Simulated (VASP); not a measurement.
# Cr (P6_3/mmc) in VASP: notebook

Cr is run at these levels: RPBE; tasks: single point.

Everything below comes from runs of VASP 6.6.1. Logs are shortened: lines on timing, memory, paths and dates and some standing lists are left out, and cuts for length are marked.

## (1) The cell of the first run

It takes space group P6_3/mmc (No. 194, hexagonal). Conventional cell: a = 2.520 Å, b = 2.520 Å, c = 8.854 Å, α = 90.00°, β = 90.00°, γ = 120.00°. Cr (site symmetry -3m) has 12 Cr at 2.52 to 2.65 Å within 3.3 Å. Within 3.3 Å of Cr (site symmetry -6m2) lie 12 Cr at 2.52 to 2.65 Å.

## (2) Single point, RPBE

Contents of INCAR:

```
SYSTEM = Cr
ALGO = Normal
EDIFF = 1E-7
ENCUT = 520
GGA = RP
ISIF = 2
ISMEAR = -1
LASPH = .True.
LCHARG = .True.
LELF = .True.
LREAL = .False.
LVHAR = .True.
LWAVE = .False.
NBANDS = 32
NELM = 60
PREC = Accurate
SIGMA = 0.1
```

Contents of KPOINTS:

```
k-points
0
Gamma
  14 14 4
  0 0 0
```

Contents of POSCAR:

```
Cr
1.0
    2.5195407505      0.0000000000      0.0000000000
   -1.2597703752      2.1819862958      0.0000000000
    0.0000000000      0.0000000000      8.8542024369
Cr
4
Direct
    1.0000000000      1.0000000000      1.0000000000
    0.0000000000      0.0000000000      0.5000000000
    0.3333333333      0.6666666667      0.2500000000
    0.6666666667      0.3333333333      0.7500000000
```

Potentials or basis: VASP PAW PBE potentials, release 64 (Cr_pv).

On the command line:

```console
cat potpaw_PBE.64/Cr_pv/POTCAR > POTCAR
mpirun -np 1 vasp_std > vasp.out
```

OUTCAR:

```text
SYSTEM = Cr
   EDIFF = 1E-7
   ENCUT = 520
   GGA = RP
   ISIF = 2
   ISMEAR = -1
   LASPH = .True.
   LREAL = .False.
   NELM = 60
   PREC = Accurate

 ion  position               nearest neighbor table
   1  0.000  0.000  0.000-   3 2.65   4 2.65   3 2.65   4 2.65   4 2.65   3 2.65
   2  0.000  0.000  0.500-   3 2.65   4 2.65   3 2.65   4 2.65   4 2.65   3 2.65
   3  0.333  0.667  0.250-   1 2.65   2 2.65   1 2.65   2 2.65   1 2.65   2 2.65
   4  0.667  0.333  0.750-   1 2.65   2 2.65   1 2.65   2 2.65   1 2.65   2 2.65

  LATTYP: Found a hexagonal cell.
 ALAT       =     2.5195407505
 C/A-ratio  =     3.5142128323

  Lattice vectors:

 A1 = (   2.5195407505,   0.0000000000,   0.0000000000)
 A2 = (  -1.2597703752,   2.1819862958,   0.0000000000)
 A3 = (   0.0000000000,   0.0000000000,   8.8542024369)

Analysis of symmetry for initial positions (statically):
=====================================================================
 Subroutine PRICEL returns:
 Original cell was already a primitive cell.

 Routine SETGRP: Setting up the symmetry group for a
 hexagonal supercell.

 Subroutine GETGRP returns: Found 24 space group operations
 (whereof 12 operations were pure point group operations)
 out of a pool of 24 trial point group operations.

The static configuration has the point symmetry D_3d.
 The point group associated with its full space group is D_6h.

Analysis of symmetry for dynamics (positions and initial velocities):
=====================================================================
 Subroutine PRICEL returns:
 Original cell was already a primitive cell.

 Routine SETGRP: Setting up the symmetry group for a
 hexagonal supercell.

 Subroutine GETGRP returns: Found 24 space group operations
 (whereof 12 operations were pure point group operations)
 out of a pool of 24 trial point group operations.

The dynamic configuration has the point symmetry D_3d.
 The point group associated with its full space group is D_6h.

 Subroutine INISYM returns: Found 24 space group operations
 (whereof 12 operations are pure point group operations),
 and found     1 'primitive' translations

----------------------------------------------------------------------------------------

                                     Primitive cell

  volume of cell :      48.6769

  direct lattice vectors                    reciprocal lattice vectors
[... 83 lines left out ...]
   ISTART =      0    job   : 0-new  1-cont  2-samecut
   ICHARG =      2    charge: 1-file 2-atom 10-const
   ISPIN  =      1    spin polarized calculation?
   LNONCOLLINEAR =      F non collinear calculations
   LSORBIT =      F    spin-orbit coupling
   LASPH  =      T    aspherical Exc in radial PAW
   ENCUT  =  520.0 eV  38.22 Ry    6.18 a.u.   4.68  4.68 16.46*2*pi/ulx,y,z
   NELM   =     60;   NELMIN=  2; NELMDL= -5     # of ELM steps
   EDIFF  = 0.1E-06   stopping-criterion for ELM
   LREAL  =      F    real-space projection
   EDIFFG = 0.1E-05   stopping-criterion for IOM
   NSW    =      0    number of steps for IOM
   IBRION =     -1    ionic relax: 0-MD 1-quasi-New 2-CG
   NFREE  =      0    steps in history (QN), initial steepest desc. (CG)
   ISIF   =      2    stress and relaxation
   ISYM   =      2    0-nonsym 1-usesym 2-fastsym
   POTIM  = 0.5000    time-step for ionic-motion
   TEBEG  =    0.0;   TEEND  =   0.0 temperature during run
   PSTRESS=    0.0 pullay stress
   NELECT =      48.0000    total number of electrons
   NUPDOWN=      -1.0000    fix difference up-down
   EMIN   =  10.00;   EMAX   =-10.00  energy-range for DOS
   EFERMI =   0.00;   METHOD = LEGACY
   ISMEAR =    -1;   SIGMA  =   0.10  broadening in eV -4-tet -1-fermi 0-gaus
   EFERMI_NEDOS =   21; number of points for ismear=-14 and -15
   IALGO  =     38    algorithm
   IMIX   =      4    mixing-type and parameters
     AMIX     =   0.40;   BMIX     =  1.00
     AMIX_MAG =   1.60;   BMIX_MAG =  1.00
  volume/ion in A,a.u.               =      12.17        82.12
  Fermi-wavevector in a.u.,A,eV,Ry     =   1.629475  3.079261 36.126024  2.655188
  Thomas-Fermi vector in A             =   2.721935
   LORBIT       =      0    0 simple, 1 ext, 2 COOP (PROOUT), +10 PAW based schemes
   GGA     = RP    functional components
   LHFCALC =     F    Hartree Fock is set to
   AEXX    =    0.0000 exact exchange contribution
   IVDW    =     0    specifies the selected vdW correction
   LEPSILON=     F    determine dielectric tensor
   LRPA    =     F    only Hartree local field effects (RPA)
 non-spin polarized calculation
  energy-cutoff  :      520.00
  volume of cell :       48.68
 maximum number of plane-waves:      1330
 NGX is ok and might be reduce to    20
   NGX =  9   NGY =  9   NGZ = 33

 number of electron      47.9999988 magnetization

 Free energy of the ion-electron system (eV)
  ---------------------------------------------------
  ext. energy  EPLUGINS =         0.00000000
  ---------------------------------------------------
  free energy    TOTEN  =       -34.51888820 eV

  energy without entropy =      -34.30043436  energy(sigma->0) =      -34.40966128

 E-fermi :  10.2007     XC(G=0): -13.2372

 val. band max:       10.2000926266   @ k =   0.0714  -0.0000   0.2500
 cond. band min:      10.2046341347   @ k =   0.2857   0.0714   0.2500
 fundamental gap:      0.0045415081
 Fermi energy:        10.2007079415

 k-point     1 :       0.0000    0.0000    0.0000
  band No.  band energies     occupation
      1     -33.1080      2.00000
      2     -32.7967      2.00000
      3     -32.7852      2.00000
      4     -32.4635      2.00000
      5     -32.3586      2.00000
      6     -32.3586      2.00000
[... 829 lines left out ...]
     31      12.2696      0.00000
     32      12.3741      0.00000

 [... further k-points ...]
[... 5 lines left out ...]
  --------------------------------------------------------------------------------------
  -------------------------------------------------------------------------------------
  Total       -0.1125883     -0.1125883     -0.0730504     -0.0000000     -0.0000000      0.0000000
  in kB       -3.7057923     -3.7057923     -2.4044203     -0.0000000     -0.0000000      0.0000000
  external PRESSURE =      -3.2720016 kB  Pullay stress =       0.0000000 kB

 VOLUME and BASIS-vectors are now :
 -----------------------------------------------------------------------------
  energy-cutoff  :      520.00
  volume of cell :       48.68
      direct lattice vectors                 reciprocal lattice vectors
     2.519540751  0.000000000  0.000000000     0.396897728  0.229149010  0.000000000
    -1.259770375  2.181986296  0.000000000     0.000000000  0.458298020  0.000000000
     0.000000000  0.000000000  8.854202437     0.000000000  0.000000000  0.112940720

 POSITION                                       TOTAL-FORCE (eV/Angst)
 -----------------------------------------------------------------------------------
      0.00000      0.00000      0.00000        -0.000000      0.000000      0.000000
      0.00000      0.00000      4.42710        -0.000000      0.000000      0.000000
     -0.00000      1.45466      2.21355         0.000000     -0.000000     -0.000000
      1.25977      0.72733      6.64065        -0.000000      0.000000     -0.000000
 -----------------------------------------------------------------------------------
    total drift:                                0.000000     -0.000000      0.000000

  FREE ENERGIE OF THE ION-ELECTRON SYSTEM (eV)
  ---------------------------------------------------
  free  energy   TOTEN  =       -34.5188882025 eV

  energy  without entropy=      -34.3004343616  energy(sigma->0) =      -34.40966128
```

stdout:

```text
POSCAR found type information on POSCAR Cr
 POSCAR found :  1 types and       4 ions
 scaLAPACK will be used
 -----------------------------------------------------------------------------
|                                                                             |
|                                                                             |
|     You enforced a specific xc type in the INCAR file but a different       |
|     I HOPE YOU KNOW WHAT YOU ARE DOING!                                     |
|                                                                             |
 -----------------------------------------------------------------------------

 LDA part: xc-table for (Slater+PW92), standard interpolation
 POSCAR, INCAR and KPOINTS ok, starting setup
 FFT: planning ... GRIDC
 FFT: planning ... GRID_SOFT
 FFT: planning ... GRID
 WAVECAR not read
 entering main loop
```

Wall time 57 s (1 thread of AMD EPYC 9R45 (Zen 5), shared host); peak memory 0.18 GiB.

What came out:

| Property | Result |
| --- | --- |
| Free energy | -34.5189 eV |
| Pressure | -0.3 GPa |
| Band gap on the k mesh | zero (band 24 reaches 11.10 eV, above the bottom of band 25 at 9.93 eV) |

Stress tensor (GPa, compression positive):
```
-0.37  0.00  0.00
 0.00 -0.37  0.00
 0.00  0.00 -0.24
```

Caveat: the PAW data sets were made with another functional, which shifts forces and pressure a little; the run has no spin polarisation. Spin polarisation is off, so any magnetic state and its effect on volume and gap are missing.

## (3) Single point, RPBE (volume scaled by 0.88)

Contents of INCAR:

```
PREC     = Accurate       # precision mode
ENCUT    = 520            # plane-wave cutoff, eV
EDIFF    = 1E-6           # SCF threshold, eV
ISMEAR   = -1             # smearing method
SIGMA    = 0.1            # smearing width, eV
LREAL    = False          # projectors in reciprocal space
LASPH    = True           # aspherical terms in the spheres
NELM     = 60             # most SCF steps
ALGO     = Normal         # electronic algorithm
ISIF     = 2              # what is computed and relaxed
LWAVE    = False          # write WAVECAR
LCHARG   = False          # write CHGCAR
GGA      = RP             # functional
NBANDS   = 32             # bands
```

Contents of KPOINTS:

```
Automatic mesh
0
Gamma
  19 19 5
```

Contents of POSCAR:

```
Cr
1.0
    2.4144355165      0.0000000000      0.0000000000
   -1.2072177582      2.0909624931      0.0000000000
    0.0000000000      0.0000000000      8.4848402749
Cr
4
Direct
    1.0000000000      1.0000000000      1.0000000000
    0.0000000000      0.0000000000      0.5000000000
    0.3333333333      0.6666666667      0.2500000000
    0.6666666667      0.3333333333      0.7500000000
```

Potentials or basis: VASP PAW PBE potentials, release 64 (Cr_pv).

On the command line:

```console
cat potpaw_PBE.64/Cr_pv/POTCAR > POTCAR
mpirun -np 1 vasp_std > vasp.out
```

It took 62 s on 1 thread of AMD EPYC 9R45 (Zen 5), shared host; peak memory 0.21 GiB.

Results (log left out):

```
Free energy            : -33.9225 eV
Pressure               : 36.6 GPa
Band gap on the k mesh : zero (band 24 reaches 13.06 eV, above the bottom of band 25 at 11.61 eV)
```

Stress tensor (GPa, compression positive):
```
37.60  0.00  0.00
 0.00 37.60  0.00
 0.00  0.00 34.54
```

Levels at points of the mesh, in eV from the Fermi level:
| k point | band 22 | band 23 | band 24 | band 25 | band 26 | band 27 |
| --- | --- | --- | --- | --- | --- | --- |
| (0.00, 0.00, 0.00) | -0.45 | -0.45 | -0.25 | -0.25 | -0.12 | -0.12 |

Caveat: the PAW data sets were made with another functional, which shifts forces and pressure a little; the run has no spin polarisation.

(Continued in part 2 of 2.)
